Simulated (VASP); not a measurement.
# Ru: single point with B3LYP

Crystal: Ru.

```
Ru
1.0
     2.76833    0.00000    0.00000
    -1.38417    2.39745    0.00000
     0.00000    0.00000    4.34827
Ru
2
Cartesian
  0.0000 1.5983 1.0871
  1.3842 0.7991 3.2612
```

* Program: VASP 6.6.1
* Task: single point
* Functional: B3LYP
* Potentials or basis: VASP PAW PBE potentials, release 64 (Ru_pv)
* Cutoff: 520 eV
* k mesh: 7 × 7 × 4
* Occupations: fermi-dirac, width 0.1 eV
* Spin: no spin polarisation

```yaml
Pressure: -11.4 GPa
Band_gap_on_the_k_mesh: zero (bands 14 and 15 overlap by 3.66 eV)
```

Stress tensor (GPa, compression positive):
```
 -8.90   0.00   0.00
  0.00  -8.90   0.00
  0.00   0.00 -16.26
```

Levels at points of the mesh, in eV from the Fermi level:
| k point | band 12 | band 13 | band 14 | band 15 | band 16 | band 17 |
| --- | --- | --- | --- | --- | --- | --- |
| (0.00, 0.00, 0.00) | -2.41 | -2.41 | -1.97 | -1.97 | 1.57 | 1.57 |
| (0.00, 0.00, 0.50) | -3.33 | -3.02 | -3.02 | 0.85 | 0.85 | 0.85 |

Wall time 68 min on 2 MPI ranks on AMD EPYC 7R13 Processor (Zen 3), with other jobs on the host, peak memory 0.14 GiB a rank.

Caveat: the k points lie up to 0.37 Å⁻¹ apart, too coarse for converged energies and pressures of a metal; the PAW data sets were made with another functional, which shifts forces and pressure a little.
